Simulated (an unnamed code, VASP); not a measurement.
**One calculation of BN, two programs**

```xyz
12
Lattice="1.8130 -1.8130 0.0000 1.8130 0.0000 -1.8130 7.3963 7.3963 7.3963" Properties=species:S:1:pos:R:3 pbc="T T T"
B     2.8703   -0.7557   -0.7557
B     6.4963    6.4963    6.4963
B     2.8703    1.0573    1.0573
B     6.4963    2.8703    2.8703
B     2.8703    2.8703    2.8703
B     6.4963    4.6833    4.6833
N     5.5898    1.9638    1.9638
N     5.5898    0.1508    0.1508
N     5.5898    3.7768    3.7768
N     9.2158    5.5898    5.5898
N     5.5898    5.5898    5.5898
N     1.9638    0.1508    0.1508
```

Alike in both runs: task single point; functional PBE; k mesh 10 × 10 × 2; occupations gaussian, width 0.05 eV; no spin polarisation.

|  | VASP | unnamed code |
| --- | --- | --- |
| version | VASP 6.6.1 | unnamed code |
| potentials or method | VASP PAW PBE potentials, release 64 (B, N) | scalar-relativistic, plane waves, PAW |
| plane-wave cutoff (eV) | 520 | 420 |
| valence electrons in the cell | 48 | 48 |

```csv
,VASP,unnamed code,unnamed code less VASP
gap on the k mesh at the Fermi level (eV),4.00,4.01,+0.009
least direct gap on the mesh (eV),5.97,5.99,+0.011
pressure (GPa),-4.9,-5.1,-0.20
"traceless stress, the component that is largest in VASP (GPa)",-3.64,-3.61,+0.024
rms of the force components (eV/Å),0.521,0.518,-0.0033
```

Atom by atom the forces differ by 0.004 eV/Å (rms over components). The functional is the same, so the differences come from potentials, cutoffs and numerics.

Cost of the runs:

|  | VASP | unnamed code |
| --- | --- | --- |
| wall time | not given | 2.4 s |
| run on | 1 core | 2 threads |
| processor | Intel Xeon Platinum 8559C (Emerald Rapids) | AMD EPYC 7R43 (Zen 3) |
| launch command | `mpirun -np 1 vasp_std > vasp.out` | `dft run input.yaml --threads 2 --pin off --max-ram 5120MiB --backend cpu --events-out ev --progress --plain --runs-dir out` |

Each run was timed once on a host shared with other jobs, which can slow it. A run may also have computed things that aren't shown. The unnamed code was a development build. These times show the scale of the cost.
